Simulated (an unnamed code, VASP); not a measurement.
SiC: VASP beside the unnamed code

```
Si C
1.0
    -0.01401    2.17217    2.18618
     2.17217   -0.01401    2.18618
     2.15816    2.15816    0.00000
Si C
1 1
Direct
  0.99940 0.99940 0.00060
  0.25060 0.25060 0.24940
```

Change from the starting cell: strained cell.

Alike in both runs: functional LDA; k mesh 10 × 10 × 10; occupations gaussian, width 0.02 eV; no spin polarisation.

The unnamed code relaxed the structure, and its values are those at the end. VASP's run is a single point on that final structure, the one shown.

```csv
,VASP,unnamed code
version,VASP 6.6.1,unnamed code
potentials or method,"VASP PAW LDA potentials, release 64 (Si, C), cutoff 600 eV","scalar-relativistic, plane waves, PAW"
valence electrons in the cell,8,8
```

```tsv
	VASP	unnamed code	unnamed code less VASP
gap on the k mesh at the Fermi level (eV)	1.20	1.22	+0.013
least direct gap on the mesh (eV)	4.37	4.39	+0.017
pressure (GPa)	-3.5	-3.8	-0.24
```

LDA's correlation is that of Perdew and Zunger in VASP and of Perdew and Wang (1992) in the unnamed code. The unnamed code's warnings: stress scf threshold loose.

Run times:

|  | VASP | unnamed code |
| --- | --- | --- |
| wall time | not given | 1.8 s |
| run on | 1 core | 4 threads |
| processor | Intel Xeon 6975P-C (Granite Rapids) | Arm Neoverse V2 |
| launch command | `mpirun -np 1 vasp_std > vasp.out` | `dft run input.yaml --threads 4 --pin off --max-ram 10240MiB --backend cpu --events-out ev --progress --plain --runs-dir out` |

Each time is that of a single run on a host shared with other jobs, which can slow it. The unnamed code's time covers its whole relaxation, of 2 steps. The unnamed code was a development build.
